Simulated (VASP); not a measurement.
A run of VASP 6.6.1 is set up as follows.

Contents of INCAR:

```
SYSTEM = NbI
ALGO = Normal
EDIFF = 1E-6
ENCUT = 500
GGA = PE
GGA_COMPAT = .False.
ISIF = 2
ISMEAR = -1
LASPH = .True.
LCHARG = .False.
LREAL = .False.
LWAVE = .False.
NBANDS = 17
NELM = 120
PREC = Accurate
SIGMA = 0.0149
```

File KPOINTS:

```
k-points
0
Gamma
  5 5 5
  0 0 0
```

POSCAR

```
NbI
1.0
    0.0000000000      2.8814302023      2.8814302023
    2.8814302023      0.0000000000      2.8814302023
    2.8814302023      2.8814302023      0.0000000000
Nb I
1 1
Direct
    0.0000000000      0.0000000000      0.0000000000
    0.5000000000      0.5000000000      0.5000000000
```

Potentials or basis: VASP PAW PBE potentials, release 64 (Nb_sv, I).

Run with:

```console
$ cat potpaw_PBE.64/Nb_sv/POTCAR potpaw_PBE.64/I/POTCAR > POTCAR
$ mpirun -np 1 vasp_std > vasp.out
```

Problem. Predict the pressure.

Solution. -0.2 GPa.

Problem. Predict the band gap on the k mesh.

Solution. Zero (bands 10 and 11 overlap by 2.00 eV).

Caveat: the k points lie up to 0.38 Å⁻¹ apart, too coarse for converged energies and pressures of a metal; spin-orbit coupling is left out, which moves the levels of the heavy elements.

Run time: the PBE single point behind this (2 atoms in its input) took 12 s on one MPI rank of Intel Xeon 8481C. The host was shared, so the time is rough.
